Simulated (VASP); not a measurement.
# Ca3SnBi: single point with PBE

Ca3SnBi:

```
Sn Bi Ca
1.0
     5.18093    0.00000    0.00000
     0.00000    5.18093    0.00000
     0.00000    0.00000    5.18093
Sn Bi Ca
1 1 3
Direct
  0.50000 0.50000 0.50000
  0.00000 0.00000 0.00000
  0.00000 0.50000 0.50000
  0.50000 0.00000 0.50000
  0.50000 0.50000 0.00000
```

```
Program                 : VASP 6.6.1
Task                    : single point
Functional              : PBE
Potentials or basis     : VASP PAW PBE potentials, release 64 (Sn_d, Bi_d, Ca_sv)
Cutoff                  : 400 eV
k mesh                  : 7 × 7 × 7
Occupations             : fermi-dirac, width 0.069 eV
Spin                    : no spin polarisation
Dipole correction       : no
k mesh for the DOS      : 11 × 11 × 11
Occupations for the DOS : tetrahedron
Further INCAR settings  : ALGO = Normal; EDIFF = 1e-06
```

```
Valence electrons inside the program's atomic spheres : Sn 13.01; Bi 12.86; Ca 8.31
```

Levels at points of the mesh, in eV from the Fermi level:
```
           k point  band 28  band 29  band 30  band 31  band 32  band 33
(0.00, 0.00, 0.00)     0.97     0.97     1.20     1.43     1.43     1.43
```

It took 4 min on 1 thread of Intel Xeon 8481C, with other jobs on the host, peak memory 0.32 GiB.

Caveat: spin-orbit coupling is left out, which moves the levels of the heavy elements.
